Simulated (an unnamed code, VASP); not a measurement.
**Ti2SiSe2 in VASP and in the unnamed code**

```
Ti Si Se
1.0
     7.36383    0.00000    0.00000
     0.00000    7.36383    0.00000
     0.00000    0.00000    3.16600
Ti Si Se
4 2 4
Direct
  0.84523 0.34523 0.50000
  0.65477 0.84523 0.50000
  0.34523 0.15477 0.50000
  0.15477 0.65477 0.50000
  0.00000 0.00000 0.00000
  0.50000 0.50000 0.00000
  0.14107 0.35893 0.00000
  0.35893 0.85893 0.00000
  0.64107 0.14107 0.00000
  0.85893 0.64107 0.00000
```

Change from the starting cell: species swapped into the Er2InPd2 type (P4/mbm, No. 127).

Alike in both runs: functional PBE; k mesh 6 × 6 × 12; occupations gaussian, width 0.1 eV; no spin polarisation.

The unnamed code relaxed the structure, and its values are those at the end. VASP's run is a single point on that final structure, the one shown.

|  | VASP | unnamed code |
| --- | --- | --- |
| version | VASP 6.6.1 | unnamed code |
| potentials or method | VASP PAW PBE potentials, release 64 (Ti_sv, Si, Se) | scalar-relativistic, plane waves, PAW |
| plane-wave cutoff (eV) | 520 | 420 |
| valence electrons in the cell | 80 | 120 |

The unnamed code gave:

| Property | Result |
| --- | --- |
| gap on the k mesh at the Fermi level (eV) | none |
| pressure (GPa) | 0.0 |

**Question.** Estimate VASP's values.

**Answer.** gap on the k mesh at the Fermi level (eV): none; pressure (GPa): 0.1.

A gap of «none» marks a metal or a gap that the smearing closes. VASP's potentials hold 80 valence electrons a cell and the unnamed code's 120, so a difference there can come from the potentials and not from the codes.

Run times:

|  | VASP | unnamed code |
| --- | --- | --- |
| wall time | not given | 14 min |
| run on | 1 core | 1 thread |
| processor | Intel Xeon 6975P-C (Granite Rapids) | Intel Xeon at 2.5 GHz (Skylake/Cascade Lake) |
| launch command | `mpirun -np 1 vasp_std > vasp.out` | `dft run input.yaml --threads 1 --pin off --max-ram 2560MiB --backend cpu --events-out ev --progress --plain --runs-dir out` |

Each time is that of a single run on a host shared with other jobs, which can slow it. The unnamed code's time covers its whole relaxation, of 6 steps. The unnamed code was a development build.
